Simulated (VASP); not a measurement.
Here is a VASP 6.6.1 calculation.

Contents of POSCAR:

```
Si16HC16
1.0
    6.1882622200      0.0000000600      0.0000000000
   -3.0941311600      5.3591922600      0.0000000000
    0.0000000000      0.0000000000     10.1293014700
Si C H
16 16 1
Direct
    0.3363807700      0.1653933600      0.9415102900
    0.1709030900      0.3346560700      0.4385281100
    0.0064684700     -0.0101223500      0.6860784700
    0.0021164400      0.0000481300      0.1909828600
    0.3372883000      0.6655747000      0.9422537600
    0.1722299900      0.8374284500      0.4378419700
    0.0090702000      0.5245676200      0.6808867000
    0.0021409100      0.5003355000      0.1905938700
    0.8317800300      0.1596487000      0.9486342900
    0.6684531500      0.3357093900      0.4378332400
    0.5058322900      0.0052339800      0.6877916600
    0.5016249500      0.0005105000      0.1911844000
    0.8365390300      0.6638000300      0.9419787800
    0.6697899800      0.8346447400      0.4385609700
    0.5037433800      0.4991480300      0.6874952900
    0.5018097400      0.5007885800      0.1900600600
    0.3394615200      0.1661434500      0.7527055400
    0.1679259700      0.3346090700      0.2522583900
    0.0039241300      0.0004444100      0.5020312200
    0.0025308200     -0.0026627500      0.0038501400
    0.3414412600      0.6687132900      0.7528347100
    0.1684227400      0.8347180400      0.2523286700
    0.0038563400      0.5014873900      0.5001982400
    0.0023341800      0.4976861900      0.0029635200
    0.8449963000      0.1629896600      0.7560459200
    0.6678922300      0.3352334300      0.2518567900
    0.5069364900      0.0034824600      0.5033084400
    0.4992753600     -0.0023400400      0.0042546400
    0.8345513500      0.6631959400      0.7535150700
    0.6678883300      0.8349695500      0.2522445800
    0.5038638700      0.5014680600      0.5024339500
    0.5027785500      0.4992674000      0.0028207800
    0.0528576800      0.3182211600      0.7742246600
```

INCAR.step1

```
SYSTEM = Si16HC16
PREC     = Accurate       ! precision mode
ENCUT    = 580            ! plane-wave cutoff, eV
ISMEAR   = -1             ! smearing method
SIGMA    = 0.01           ! smearing width, eV
LREAL    = Auto         
LASPH    = .TRUE.         ! aspherical terms in the spheres
NELM     = 120            ! most SCF steps
NELECT   = 128.0        
NBANDS   = 86             ! bands
GGA      = PE             ! functional
ALGO     = Normal         ! electronic algorithm
EDIFF    = 1E-5           ! SCF threshold, eV
LWAVE    = .TRUE.         ! write WAVECAR
LCHARG   = .FALSE.        ! write CHGCAR
GGA_COMPAT= .FALSE.
```

The input INCAR.step2:

```
SYSTEM = Si16HC16
PREC     = Accurate       ! precision mode
ENCUT    = 580            ! plane-wave cutoff, eV
EDIFF    = 1E-6           ! SCF threshold, eV
ISMEAR   = -1             ! smearing method
SIGMA    = 0.01           ! smearing width, eV
LREAL    = Auto         
LASPH    = .TRUE.         ! aspherical terms in the spheres
NELM     = 120            ! most SCF steps
ALGO     = Normal         ! electronic algorithm
ISIF     = 2              ! what is computed and relaxed
LWAVE    = .FALSE.        ! write WAVECAR
LCHARG   = .FALSE.        ! write CHGCAR
METAGGA  = R2SCAN         ! meta-GGA
LMIXTAU  = .TRUE.       
NELECT   = 128.0        
NBANDS   = 86             ! bands
ISTART   = 1            
GGA_COMPAT= .FALSE.
```

The input KPOINTS:

```
Automatic mesh
0
Gamma
  1 1 1
  0.25 0.25 0.25
```

Potentials or basis: VASP PAW PBE potentials, release 64 (Si, C, H).

The run is started by

```console
$ cat potpaw_PBE.64/Si/POTCAR potpaw_PBE.64/C/POTCAR potpaw_PBE.64/H/POTCAR > POTCAR
$ cp INCAR.step1 INCAR
$ mpirun -np 1 vasp_std > vasp.out
$ cp INCAR.step2 INCAR
$ mpirun -np 1 vasp_std > vasp.out
```

Predict the largest force.

0.679 eV/Å.

Forces on the atoms (eV/Å):
```
Si  -0.088  0.063  0.004
Si   0.092 -0.044 -0.013
Si   0.116 -0.034  0.016
Si  -0.085  0.063 -0.006
Si  -0.124  0.061  0.001
Si   0.089 -0.058 -0.046
Si   0.079  0.105 -0.068
Si  -0.094  0.064 -0.004
Si  -0.126  0.073  0.057
Si   0.120 -0.035 -0.034
Si  -0.011 -0.138 -0.050
Si  -0.095  0.064 -0.010
Si  -0.102  0.045  0.001
Si   0.086 -0.055 -0.016
Si   0.071 -0.019 -0.010
Si  -0.083  0.061 -0.003
C   -0.182  0.080  0.013
C    0.163 -0.101  0.015
C   -0.071  0.033  0.060
C    0.088 -0.045  0.010
C   -0.175  0.202 -0.118
C    0.159 -0.079  0.015
C   -0.091  0.063  0.046
C    0.068 -0.091  0.026
C    0.359  0.397  0.140
C    0.155 -0.107  0.019
C   -0.067  0.013  0.016
C    0.107 -0.046  0.000
C   -0.129  0.152 -0.035
C    0.160 -0.098  0.023
C   -0.085  0.037  0.027
C    0.075 -0.069  0.014
H   -0.379 -0.556 -0.089
```

Caveat: the k points lie up to 0.59 Å⁻¹ apart; the cell carries a net charge on a neutralising background, which shifts energy and pressure; the PAW data sets were made with another functional, which shifts forces and pressure a little.

Time and hardware: the r2SCAN single point behind this (33 atoms in its input) took 13 min of wall time on one MPI rank of Intel Xeon Platinum 8559C (Emerald Rapids). The host was shared with other jobs, which can slow a run.
